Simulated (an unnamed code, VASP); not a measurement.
# CaSe in VASP and in the unnamed code

POSCAR

```
CaSe
1.0
    0.0000000000      2.9675351104      2.9675351104
    2.9675351104      0.0000000000      2.9675351104
    2.9675351104      2.9675351104      0.0000000000
Ca Se
1 1
Direct
    0.0000000000      0.0000000000      0.0000000000
    0.5000000000      0.5000000000      0.5000000000
```

Contents of INCAR.step1:

```
  PREC = Accurate
  ENCUT = 520
  EDIFF = 1E-5
  ISMEAR = 0
  SIGMA = 0.01
  LREAL = False
  LASPH = True
  NELM = 60
  ALGO = Normal
  ISIF = 2
  LWAVE = True
  NBANDS = 15
  GGA = PE
  KPAR = 2
```

INCAR.step2

```
  PREC = Accurate
  ENCUT = 520
  EDIFF = 1E-6
  ISMEAR = 0
  SIGMA = 0.01
  LREAL = False
  LASPH = True
  NELM = 60
  ALGO = Normal
  ISIF = 2
  LWAVE = False
  LCHARG = True
  GGA = PE
  LHFCALC = True
  HFSCREEN = 0.2079
  PRECFOCK = Normal
  LVHAR = True
  NBANDS = 15
  ISTART = 1
  KPAR = 2
```

KPOINTS

```
Automatic mesh
0
Gamma
  6 6 6
```

Input for the unnamed code:

```yaml
crystal:
  lattice:
    - [0.0, 2.9675351104, 2.9675351104]
    - [2.9675351104, 0.0, 2.9675351104]
    - [2.9675351104, 2.9675351104, 0.0]
  atoms:
    - { symbol: Ca, position: [0.0, 0.0, 0.0] }
    - { symbol: Se, position: [0.5, 0.5, 0.5] }
kpoints:
  mp_grid: { grid: [6, 6, 6] }
  band_path:
    path:
      - [0.0, 0.0, 0.0]
      - [0.5, 0.0, 0.5]
      - [0.625, 0.25, 0.625]
      - [0.375, 0.375, 0.75]
      - [0.5, 0.5, 0.5]
      - [0.5, 0.25, 0.75]
      - [0.0, 0.5, 0.5]
    npoints: 1
hamiltonian:
  xc: hse06
scf:
  occupations: { method: fixed }
  n_extra_bands: 4
output:
  forces: true
  stress: true
  eigenvalues: true
```

Alike in both runs: task single point; functional HSE06; k mesh 6 × 6 × 6; no spin polarisation.

|  | VASP | unnamed code |
| --- | --- | --- |
| version | VASP 6.6.1 | unnamed code |
| potentials or method | VASP PAW PBE potentials, release 64 (Ca_sv, Se) | plane waves, PAW |
| plane-wave cutoff (eV) | 520 | 420 |
| occupations | gaussian, width 0.01 eV | fixed |
| valence electrons in the cell | 16 | 26 |

```csv
,VASP,unnamed code,unnamed code less VASP
gap on the k mesh at the Fermi level (eV),3.01,3.00,-0.009
pressure (GPa),0.2,0.2,-0.06
```

VASP's potentials hold 16 valence electrons a cell and the unnamed code's 26, so a difference there can come from the potentials and not from the codes. The unnamed code's warnings: stress exchange threshold loose, stress scf threshold loose.

Run times:

- unnamed code: 5.2 min of wall time on 2 threads (processor not recorded), started by `dft run input.yaml --threads 2 --pin off --max-ram 2211MiB --backend cpu --events-out ev --progress --plain --runs-dir out`.

Each run was timed once on a shared host, so it is rough. A time includes anything else that the run computed. The unnamed code was a development build.
